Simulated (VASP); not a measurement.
Write the native input for VASP 6.6.1 that does the following.

```
Task                   : single point
Functional             : PBE
Dispersion             : D3(BJ)
Potentials or basis    : VASP PAW PBE potentials, release 64 (Zr_sv, S)
Cutoff                 : 400 eV
k mesh                 : 9 × 9 × 1
Occupations            : gaussian, width 0.02 eV
Spin                   : no spin polarisation
Dipole correction      : yes
Further INCAR settings : ALGO = Normal; EDIFF = 1e-06; NBANDS = 19; NELMDL = -8
```

The structure of ZrS2 lies in POSCAR:

```
ZrS2
1.0
    3.4240000000      0.0000000000      0.0000000000
   -1.7120000000      2.9652709826      0.0000000000
    0.0000000000      0.0000000000     32.0000000000
Zr S
1 2
Direct
    0.0000000000      0.0000000000      0.5000000000
    0.3333333333      0.6666666667      0.5471093750
    0.3333333333      0.6666666667      0.4528906250
```

One way to write it, as run:

INCAR

```
SYSTEM = ZrS2
ALGO     = Normal         ! electronic algorithm
DIPOL    = 0.5 0.5 0.500
EDIFF    = 1E-6           ! SCF threshold, eV
ENCUT    = 400            ! plane-wave cutoff, eV
GGA      = PE             ! functional
GGA_COMPAT= .FALSE.      
IDIPOL   = 3            
ISIF     = 2              ! what is computed and relaxed
ISMEAR   = 0              ! smearing method
IVDW     = 12             ! dispersion correction
LASPH    = .TRUE.         ! aspherical terms in the spheres
LCHARG   = .FALSE.        ! write CHGCAR
LDIPOL   = .TRUE.       
LREAL    = .FALSE.        ! projectors in reciprocal space
LWAVE    = .FALSE.        ! write WAVECAR
NBANDS   = 19             ! bands
NELM     = 120            ! most SCF steps
NELMDL   = -8           
PREC     = Accurate       ! precision mode
SIGMA    = 0.02           ! smearing width, eV
```

KPOINTS

```
k-points
0
G
  9 9 1
  0 0 0
```

Potentials or basis: VASP PAW PBE potentials, release 64 (Zr_sv, S).

Launch:

```console
$ cat potpaw_PBE.64/Zr_sv/POTCAR potpaw_PBE.64/S/POTCAR > POTCAR
$ mpirun -np 1 vasp_std > vasp.out
```

Results of the run:

| Quantity | Value |
| --- | --- |
| Largest force | 1.753 eV/Å |
| Band gap on the k mesh | 0.92 eV (least direct gap 1.18 eV) |
| Dispersion energy per atom | -0.277 eV |

Wall time 88 s on 1 thread of Intel Xeon 8481C, on a shared host, peak memory 0.35 GiB.
